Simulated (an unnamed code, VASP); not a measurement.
**One calculation of BaTe, two programs**

```xyz
2
Lattice="0.0000 3.4714 3.4714 3.4714 0.0000 3.4714 3.4714 3.4714 0.0000" Properties=species:S:1:pos:R:3 pbc="T T T"
Ba    0.0000    0.0000    0.0000
Te    3.4714    3.4714    3.4714
```

Alike in both runs: task single point; functional PBEsol; k mesh 6 × 6 × 6; non-collinear spin, spin-orbit coupling.

|  | VASP | unnamed code |
| --- | --- | --- |
| version | VASP 6.6.1 | unnamed code |
| potentials or method | VASP PAW PBE potentials, release 64 (Ba_sv, Te), cutoff 520 eV | all-electron LAPW |
| occupations | gaussian, width 0.01 eV | fixed |

The unnamed code gave:

- pressure (GPa): 0.0

Q: Which values does VASP return?

A: Pressure (GPa): 0.4.

VASP's potentials were made for PBE, not for PBEsol. The unnamed code ran all-electron here, and VASP with PAW potentials.

How long it took:

|  | VASP | unnamed code |
| --- | --- | --- |
| wall time | not given | 79 s |
| run on | 1 core | 1 thread |
| processor | Intel Xeon 6975P-C (Granite Rapids) | Arm Neoverse V1 |
| launch command | `mpirun -np 1 vasp_ncl > vasp.out` | `dft run input.yaml --threads 1 --pin off --max-ram 3072MiB --backend cpu --events-out ev --progress --plain --runs-dir out` |

Each run was timed once on a host shared with other jobs, which can slow it. A run may also have computed things that aren't shown. The unnamed code was a development build. These times show the scale of the cost.
